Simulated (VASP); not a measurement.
Runs of VASP 6.6.1 on C. The structure is that of space group Fd-3m (No. 227), or close to it. The cells are those of the table. 

| cell | gap on the mesh (eV) | pressure (GPa) |
| --- | --- | --- |
| a = 2.474 Å, angles 60.0°, 2 atoms | 4.29 | (b) |
| a = 2.500 Å, angles 60.0°, 2 atoms | 4.21 | 14.0 |
| a = 2.550 Å, angles 60.0°, 2 atoms | (c) | -12.2 |
| a = 2.525 Å, angles 60.0°, 2 atoms | (a) | 0.0 |

Alike in all rows: task single point; level PBE; potentials or basis VASP PAW PBE potentials, release 64 (C); no spin polarisation; k mesh 12 × 12 × 12; cutoff (eV) 600; smearing gaussian 0.02 eV.

Question: Fill in the values left out.

Answer: (a) 4.14; (b) 30.2; (c) 4.08.

Caveats: the cell stands under pressure (at least some runs); the cell stands under tension (at least some runs).

A k mesh can miss the band edges.

Run times: 4 timed runs behind this (PBE single point; inputs of 2 atoms) took 5.7 to 11 s of wall time each, on one MPI rank of Intel Xeon 8481C. Launch command: `mpirun -np 1 vasp_std > vasp.out`. The hosts were shared with other jobs.
